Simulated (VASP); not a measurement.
# CoPdO2 (R-3m) in VASP: further runs

The runs below take CoPdO2 through relaxation of shape and atoms at fixed volume, with BLYP+D3(BJ)+U.

All numbers are computed with VASP 6.6.1; they aren't measurements. Logs are shortened: lines on timing, memory, paths and dates and some standing lists are left out, and cuts for length are marked.

**1. The cell of the first run**

It takes space group R-3m (No. 166, trigonal). The conventional cell has a = 2.857 Å, b = 2.857 Å, c = 17.882 Å, α = 90.00°, β = 90.00°, γ = 120.00°. Co (site symmetry -3m) has 6 O at 1.92 Å within 2.5 Å. Pd (site symmetry -3m) has 2 O at 2.00 Å within 2.7 Å. O (site symmetry 3m) has 3 Co at 1.92 Å and 1 Pd at 2.00 Å and 3 O at 2.56 Å within 2.6 Å.

**2. Relaxation of shape and atoms at fixed volume, BLYP+D3(BJ)+U, collinear spin, zero start (10.53 Å³/atom)**

Input file INCAR:

```
SYSTEM = CoPdO2
PREC = Accurate ; ENCUT = 600
EDIFF = 1E-6 ; ISMEAR = 0
SIGMA = 0.05 ; LREAL = .FALSE.
LASPH = .TRUE. ; NELM = 150
ALGO = Normal ; ISIF = 4
LWAVE = .FALSE. ; LCHARG = .FALSE.
ISPIN = 2 ; MAGMOM = 0 0 0 0
LORBIT = 11 ; LMAXMIX = 4
LDAU = .TRUE. ; LDAUTYPE = 2
LDAUL = 2 -1 -1 ; LDAUU = 3.3 0 0
LDAUJ = 0 0 0 ; LDAUPRINT = 1
GGA = B5 ; ALDAX = 1.0
AGGAX = 1.0 ; AGGAC = 1.0
ALDAC = 0.0 ; IVDW = 12
VDW_S6 = 1.0 ; VDW_S8 = 2.6996
VDW_A1 = 0.4298 ; VDW_A2 = 4.2359
IBRION = 2 ; NSW = 60
EDIFFG = -0.01
```

Input file KPOINTS:

```
Automatic mesh
0
G
  10 10 10
  0 0 0
```

Input file POSCAR:

```
CoPdO2
1.0
    1.4285578616      0.8247782661      5.9606078391
   -1.4285578616      0.8247782661      5.9606078391
    0.0000000000     -1.6495565318      5.9606078392
Co Pd O
1 1 2
Direct
    0.5000000000      0.5000000000      0.5000000000
    0.0000000000      0.0000000000      0.0000000000
    0.1121013923      0.1121013923      0.1121013923
    0.8878986077      0.8878986077      0.8878986077
```

Potentials or basis: VASP PAW PBE potentials, release 64 (Co, Pd, O).

Command:

```
$ cat potpaw_PBE.64/Co/POTCAR potpaw_PBE.64/Pd/POTCAR potpaw_PBE.64/O/POTCAR > POTCAR
$ mpirun -np 1 vasp_std > vasp.out
```

OUTCAR:

```text
SYSTEM = CoPdO2
   PREC = Accurate
   ENCUT = 600
   EDIFF = 1E-6
   ISMEAR = 0
   LREAL = .FALSE.
   LASPH = .TRUE.
   NELM = 150
   ISIF = 4
   ISPIN = 2
   LORBIT = 11
   GGA = B5
   IVDW = 12
   IBRION = 2
   NSW = 60
   EDIFFG = -0.01
 IVDW          = 12

 ion  position               nearest neighbor table
   1  0.500  0.500  0.500-   3 1.92   3 1.92   4 1.92   4 1.92   3 1.92   4 1.92
   2  0.000  0.000  0.000-   3 2.00   4 2.00
   3  0.112  0.112  0.112-   1 1.92   1 1.92   1 1.92   2 2.00
   4  0.888  0.888  0.888-   1 1.92   1 1.92   1 1.92   2 2.00

  LATTYP: Found a trigonal (rhomboedric) cell.
 ALAT       =     6.1846489443
 COS(alpha) =     0.8932923488

  Lattice vectors:

 A1 = (   1.4285578616,   0.8247782661,   5.9606078391)
 A2 = (  -1.4285578616,   0.8247782661,   5.9606078391)
 A3 = (   0.0000000000,  -1.6495565318,   5.9606078392)

Analysis of symmetry for initial positions (statically):
=====================================================================
 Subroutine PRICEL returns:
 Original cell was already a primitive cell.

 Routine SETGRP: Setting up the symmetry group for a
 trigonal (rhombohedral) supercell.

 Subroutine GETGRP returns: Found 12 space group operations
 (whereof 12 operations were pure point group operations)
 out of a pool of 12 trial point group operations.

The static configuration has the point symmetry D_3d.

Analysis of symmetry for dynamics (positions and initial velocities):
=====================================================================
 Subroutine PRICEL returns:
 Original cell was already a primitive cell.

 Routine SETGRP: Setting up the symmetry group for a
 trigonal (rhombohedral) supercell.

 Subroutine GETGRP returns: Found 12 space group operations
 (whereof 12 operations were pure point group operations)
 out of a pool of 12 trial point group operations.

The dynamic configuration has the point symmetry D_3d.

Analysis of structural, dynamic, and magnetic symmetry:
=====================================================================
 Subroutine PRICEL returns:
 Original cell was already a primitive cell.

 Routine SETGRP: Setting up the symmetry group for a
 trigonal (rhombohedral) supercell.

 Subroutine GETGRP returns: Found 12 space group operations
 (whereof 12 operations were pure point group operations)
 out of a pool of 12 trial point group operations.

The overall configuration has the point symmetry D_3d.

 Subroutine INISYM returns: Found 12 space group operations
 (whereof 12 operations are pure point group operations),
 and found     1 'primitive' translations

----------------------------------------------------------------------------------------

                                     Primitive cell

  volume of cell :      42.1383

  direct lattice vectors                    reciprocal lattice vectors
     1.428557862  0.824778266  5.960607839     0.350003324  0.202074513  0.055922708
    -1.428557862  0.824778266  5.960607839    -0.350003324  0.202074513  0.055922708
     0.000000000 -1.649556532  5.960607839     0.000000000 -0.404149027  0.055922708

  length of vectors
     6.184648944  6.184648944  6.184648944     0.407999737  0.407999737  0.407999737

  position of ions in fractional coordinates (direct lattice)
     0.500000000  0.500000000  0.500000000
     0.000000000  0.000000000  0.000000000
     0.112101392  0.112101392  0.112101392
     0.887898608  0.887898608  0.887898608

  ion indices of the primitive-cell ions
   primitive index   ion index
                 1           1
                 2           2
                 3           3
                 4           4

[... 59 lines left out ...]
   NGX,Y,Z   is equivalent  to a cutoff of  13.44, 13.44, 13.44 a.u.
   NGXF,Y,Z  is equivalent  to a cutoff of  26.88, 26.88, 26.88 a.u.
 SYSTEM =  CoPdO2
   PREC   = accura    normal or accurate (medium, high low for compatibility)
   ISTART =      0    job   : 0-new  1-cont  2-samecut
   ICHARG =      2    charge: 1-file 2-atom 10-const
   ISPIN  =      2    spin polarized calculation?
   LNONCOLLINEAR =      F non collinear calculations
   LSORBIT =      F    spin-orbit coupling
   LASPH  =      T    aspherical Exc in radial PAW
   ENCUT  =  600.0 eV  44.10 Ry    6.64 a.u.  12.35 12.35 12.35*2*pi/ulx,y,z
   NELM   =    150;   NELMIN=  2; NELMDL= -5     # of ELM steps
   EDIFF  = 0.1E-05   stopping-criterion for ELM
   LREAL  =      F    real-space projection
   EDIFFG = -.1E-01   stopping-criterion for IOM
   NSW    =     60    number of steps for IOM
   IBRION =      2    ionic relax: 0-MD 1-quasi-New 2-CG
   NFREE  =      1    steps in history (QN), initial steepest desc. (CG)
   ISIF   =      4    stress and relaxation
   ISYM   =      2    0-nonsym 1-usesym 2-fastsym
   POTIM  = 0.5000    time-step for ionic-motion
   TEBEG  =    0.0;   TEEND  =   0.0 temperature during run
   PSTRESS=    0.0 pullay stress
   NELECT =      31.0000    total number of electrons
   NUPDOWN=      -1.0000    fix difference up-down
   EMIN   =  10.00;   EMAX   =-10.00  energy-range for DOS
   EFERMI =   0.00;   METHOD = LEGACY
   ISMEAR =     0;   SIGMA  =   0.05  broadening in eV -4-tet -1-fermi 0-gaus
   EFERMI_NEDOS =   21; number of points for ismear=-14 and -15
   IALGO  =     38    algorithm
   IMIX   =      4    mixing-type and parameters
     AMIX     =   0.40;   BMIX     =  1.00
     AMIX_MAG =   1.60;   BMIX_MAG =  1.00
  volume/ion in A,a.u.               =      10.53        71.09
  Fermi-wavevector in a.u.,A,eV,Ry     =   1.477871  2.792771 29.716510  2.184102
  Thomas-Fermi vector in A             =   2.592222
   LORBIT       =     11    0 simple, 1 ext, 2 COOP (PROOUT), +10 PAW based schemes
 LDA+U is selected, type is set to LDAUTYPE =  2
   angular momentum for each species LDAUL =     2   -1   -1
   U (eV)           for each species LDAUU =   3.3  0.0  0.0
   J (eV)           for each species LDAUJ =   0.0  0.0  0.0
   GGA     = B5    functional components
   LHFCALC =     F    Hartree Fock is set to
   AEXX    =    0.0000 exact exchange contribution
   IVDW    =    12    specifies the selected vdW correction
   LEPSILON=     F    determine dielectric tensor
   LRPA    =     F    only Hartree local field effects (RPA)
 conjugate gradient relaxation of ions
 spin polarized calculation
 Gauss-broadening in eV      SIGMA  =   0.05
  energy-cutoff  :      600.00
  volume of cell :       42.14
 maximum number of plane-waves:      1424
 NGX is ok and might be reduce to    50

--------------------------------------- Ionic step        1  -------------------------------------------

 number of electron      30.9999998 magnetization      -0.0000003

 number of electron      30.9999998 magnetization       0.0000004

 Free energy of the ion-electron system (eV)
  ---------------------------------------------------
  ext. energy  EPLUGINS =         0.00000000
  ---------------------------------------------------
  free energy    TOTEN  =       -21.73797095 eV

  energy without entropy =      -21.73485192  energy(sigma->0) =      -21.73641143

------------------------ aborting loop because EDIFF is reached ----------------------------------------

 Edisp (eV)   -2.45757

 E8    (eV) :    -1.7193
[... 121 lines left out ...]
--------------------------------------- Ionic step        4  -------------------------------------------

 number of electron      30.9999999 magnetization      -0.0000001

atom =   1  type =  1  l = 2

 onsite density matrix

spin component  1

  0.7747  0.0000  0.0000  0.2727 -0.0000
  0.0000  0.5814  0.0000 -0.0000  0.2727
  0.0000  0.0000  0.9692  0.0000  0.0000
  0.2727 -0.0000  0.0000  0.5814  0.0000
 -0.0000  0.2727  0.0000  0.0000  0.7747

spin component  2

  0.7747 -0.0000  0.0000  0.2727 -0.0000
 -0.0000  0.5814  0.0000 -0.0000  0.2727
  0.0000  0.0000  0.9692  0.0000  0.0000
  0.2727 -0.0000  0.0000  0.5814  0.0000
 -0.0000  0.2727  0.0000  0.0000  0.7747

 occupancies and eigenvectors

  o =  0.3887  v =  0.0000  0.0000  0.0000  0.0000  0.0000  0.0000 -0.8167  0.0000  0.0000  0.5770      0.0000  0.0000  0.0000  0.0000  0.0000  0.0000  0.0000  0.0000  0.0000  0.0000
  o =  0.3887  v =  0.0000  0.0000  0.0000  0.0000  0.0000  0.5770  0.0000 -0.0000 -0.8167  0.0000      0.0000  0.0000  0.0000  0.0000  0.0000  0.0000  0.0000  0.0000  0.0000  0.0000
  o =  0.3887  v =  0.0000 -0.8167  0.0000  0.0000  0.5770  0.0000  0.0000  0.0000  0.0000  0.0000      0.0000  0.0000  0.0000  0.0000  0.0000  0.0000  0.0000  0.0000  0.0000  0.0000
  o =  0.3887  v = -0.5770  0.0000  0.0000  0.8167 -0.0000  0.0000  0.0000  0.0000  0.0000  0.0000      0.0000  0.0000  0.0000  0.0000  0.0000  0.0000  0.0000  0.0000  0.0000  0.0000
  o =  0.9673  v =  0.0000  0.0000  0.0000  0.0000  0.0000 -0.8167  0.0000 -0.0000 -0.5770  0.0000      0.0000  0.0000  0.0000  0.0000  0.0000  0.0000  0.0000  0.0000  0.0000  0.0000
  o =  0.9673  v =  0.0000  0.0000  0.0000  0.0000  0.0000  0.0000 -0.5770  0.0000  0.0000 -0.8167      0.0000  0.0000  0.0000  0.0000  0.0000  0.0000  0.0000  0.0000  0.0000  0.0000
  o =  0.9673  v = -0.8167  0.0000 -0.0000 -0.5770  0.0000  0.0000  0.0000  0.0000  0.0000  0.0000      0.0000  0.0000  0.0000  0.0000  0.0000  0.0000  0.0000  0.0000  0.0000  0.0000
  o =  0.9673  v =  0.0000  0.5770 -0.0000  0.0000  0.8167  0.0000  0.0000  0.0000  0.0000  0.0000      0.0000  0.0000  0.0000  0.0000  0.0000  0.0000  0.0000  0.0000  0.0000  0.0000
  o =  0.9692  v =  0.0000  0.0000  0.0000  0.0000  0.0000  0.0000 -0.0000 -1.0000  0.0000 -0.0000      0.0000  0.0000  0.0000  0.0000  0.0000  0.0000  0.0000  0.0000  0.0000  0.0000
  o =  0.9692  v =  0.0000 -0.0000 -1.0000  0.0000 -0.0000  0.0000  0.0000  0.0000  0.0000  0.0000      0.0000  0.0000  0.0000  0.0000  0.0000  0.0000  0.0000  0.0000  0.0000  0.0000

 number of electron      30.9999999 magnetization       0.0000001

 Free energy of the ion-electron system (eV)
  ---------------------------------------------------
  ext. energy  EPLUGINS =         0.00000000
  ---------------------------------------------------
  free energy    TOTEN  =       -21.73818927 eV

  energy without entropy =      -21.73500327  energy(sigma->0) =      -21.73659627

 E-fermi :   7.7892     XC(G=0): -11.7590

 val. band max:        7.7873840251   @ k =  -0.2000   0.2000   0.2000
 cond. band min:       7.7951663271   @ k =  -0.4000   0.3000   0.2000
 fundamental gap:      0.0077823019
 Fermi energy:         7.7892211552

 spin component 1

 k-point     1 :       0.0000    0.0000    0.0000
  band No.  band energies     occupation
      1     -12.6394      1.00000
      2     -10.8674      1.00000
      3      -0.5449      1.00000
      4       2.0784      1.00000
      5       2.0784      1.00000
      6       2.8846      1.00000
[... 1086 lines left out ...]
  FREE ENERGIE OF THE ION-ELECTRON SYSTEM (eV)
  ---------------------------------------------------
  free  energy   TOTEN  =       -24.1958805914 eV

  energy  without entropy=      -24.1926945841  energy(sigma->0) =      -24.19428759

 reached required accuracy - stopping structural energy minimisation

 total charge

# of ion       s       p       d       tot
------------------------------------------
    1        0.411   0.627   7.328   8.365
    2        0.456   0.440   8.464   9.360
    3        1.547   3.469   0.000   5.017
    4        1.547   3.469   0.000   5.017
--------------------------------------------------
tot          3.961   8.005  15.791  27.758

 magnetization (x)

# of ion       s       p       d       tot
------------------------------------------
    1       -0.000   0.000   0.000   0.000
    2       -0.000  -0.000  -0.000  -0.000
    3        0.000   0.000   0.000   0.000
    4        0.000   0.000   0.000   0.000
--------------------------------------------------
tot         -0.000  -0.000  -0.000  -0.000
```

It took 52 min on 1 thread of Oxide Virtual Turin-like, shared host; peak memory 0.57 GiB.

What came out:

* Free energy: -24.1959 eV
* Energy gained by relaxing: 0.1 meV/atom
* Ionic steps: 4
* Pressure after relaxing: -0.7 GPa
* Largest force after relaxing: 0.003 eV/Å
* Net moment: 0.00 μB per cell
* Valence electrons inside the program's atomic spheres: Co 8.37; Pd 9.36; O 5.02
* Dispersion energy per atom: -0.614 eV

Forces in eV/Å, atoms in the order of the input:
```
Co   0.000  0.000  0.000
Pd   0.000  0.000  0.000
O    0.000  0.000 -0.003
O    0.000  0.000  0.003
```

Step by step:
```tsv
step	energy change (eV)	largest force (eV/Å)	pressure (GPa)	volume (Å³)
1	0.0000	0.0384	-0.52	42.14
2	-0.0002	0.0537	-0.73	42.14
3	-0.0003	0.0197	-0.67	42.14
4	-0.0003	0.0034	-0.67	42.14
```

Final structure:
```cif
data_structure
_symmetry_space_group_name_H-M 'P 1'
_symmetry_Int_Tables_number 1
_cell_length_a 6.1955
_cell_length_b 6.1955
_cell_length_c 6.1955
_cell_angle_alpha 26.636
_cell_angle_beta 26.636
_cell_angle_gamma 26.636
_cell_volume 42.14
loop_
_atom_site_label
_atom_site_type_symbol
_atom_site_fract_x
_atom_site_fract_y
_atom_site_fract_z
_atom_site_occupancy
Co1 Co 0.50000 0.50000 0.50000 1
Pd1 Pd 0.00000 0.00000 0.00000 1
O1 O 0.11212 0.11212 0.11212 1
O2 O 0.88788 0.88788 0.88788 1
```

Levels at points of the mesh, in eV from the Fermi level:
Spin up:
| k point | band 12 | band 13 | band 14 | band 15 | band 16 | band 17 | band 18 | band 19 |
| --- | --- | --- | --- | --- | --- | --- | --- | --- |
| (0.00, 0.00, 0.00) | -2.46 | -2.46 | -2.22 | -1.46 | -1.46 | 2.32 | 2.32 | 3.06 |
| (0.50, 0.00, 0.00) | -2.09 | -2.02 | -1.26 | -0.34 | 0.85 | 1.67 | 2.01 | 3.72 |
| (0.50, 0.50, 0.00) | -2.42 | -1.80 | -1.70 | -0.34 | 0.35 | 2.23 | 2.28 | 3.76 |
| (0.50, 0.50, 0.50) | -2.48 | -2.48 | -1.69 | -0.69 | -0.69 | 2.06 | 2.06 | 4.24 |
Spin down:
| k point | band 14 | band 15 | band 16 | band 17 | band 18 | band 19 |
| --- | --- | --- | --- | --- | --- | --- |
| (0.00, 0.00, 0.00) | -2.22 | -1.46 | -1.46 | 2.32 | 2.32 | 3.06 |
| (0.50, 0.00, 0.00) | -1.26 | -0.34 | 0.85 | 1.67 | 2.01 | 3.72 |
| (0.50, 0.50, 0.00) | -1.70 | -0.34 | 0.35 | 2.23 | 2.28 | 3.76 |
| (0.50, 0.50, 0.50) | -1.69 | -0.69 | -0.69 | 2.06 | 2.06 | 4.24 |

Eigenvalues of the final occupation matrices:
```tsv
site	spin	trace	eigenvalues
site 1 d	1	3.68	0.39 0.39 0.97 0.97 0.97
site 1 d	2	3.68	0.39 0.39 0.97 0.97 0.97
```

Caveat: no moment was typed at the start, so none could form; the PAW data sets were made with another functional, which shifts forces and pressure a little.

[end of part 1 of 2]
